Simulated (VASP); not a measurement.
A run of VASP 6.6.1:

Contents of POSCAR:

```
BN
1.0
    2.5080410000      0.0000000000      0.0000000000
   -1.2467106309      2.1762312056      0.0000000000
   -0.6306654168     -1.0881160036      3.0225402544
B N
1 1
Direct
    0.9796430000      0.9834990000      0.0018060000
    0.6685060000      0.3323850000      0.9849990000
```

The input INCAR.step1:

```
PREC     = Accurate       # precision mode
ENCUT    = 520            # plane-wave cutoff, eV
EDIFF    = 1E-5           # SCF threshold, eV
ISMEAR   = 0              # smearing method
SIGMA    = 0.01           # smearing width, eV
LREAL    = False          # projectors in reciprocal space
LASPH    = True           # aspherical terms in the spheres
NELM     = 120            # most SCF steps
ALGO     = Normal         # electronic algorithm
ISIF     = 2              # what is computed and relaxed
LWAVE    = True           # write WAVECAR
LCHARG   = False          # write CHGCAR
GGA      = PE             # functional
NBANDS   = 11             # bands
GGA_COMPAT= False
```

File INCAR.step2:

```
PREC     = Accurate       # precision mode
ENCUT    = 520            # plane-wave cutoff, eV
EDIFF    = 1E-6           # SCF threshold, eV
ISMEAR   = 0              # smearing method
SIGMA    = 0.01           # smearing width, eV
LREAL    = False          # projectors in reciprocal space
LASPH    = True           # aspherical terms in the spheres
NELM     = 120            # most SCF steps
ALGO     = Normal         # electronic algorithm
ISIF     = 2              # what is computed and relaxed
LWAVE    = False          # write WAVECAR
LCHARG   = False          # write CHGCAR
GGA      = PE             # functional
LHFCALC  = True           # exact exchange
HFSCREEN = 0.2079         # screening, 1/A
PRECFOCK = Normal       
ISTART   = 1            
NBANDS   = 11             # bands
GGA_COMPAT= False
```

The input KPOINTS:

```
regular mesh
0
Gamma
  6 6 4
```

Potentials or basis: VASP PAW PBE potentials, release 64 (B, N).

Command:

```console
$ cat potpaw_PBE.64/B/POTCAR potpaw_PBE.64/N/POTCAR > POTCAR
$ cp INCAR.step1 INCAR
$ mpirun -np 1 vasp_std > vasp.out
$ cp INCAR.step2 INCAR
$ mpirun -np 1 vasp_std > vasp.out
```

Hardware: 1 thread of Oxide Virtual Turin-like Processor, with other jobs on the host.

Task: Estimate the wall time of this run.

Result: Wall time 7.2 min on 1 thread of Oxide Virtual Turin-like Processor, with other jobs on the host, peak memory 0.2 GiB. Counts: k points 76.
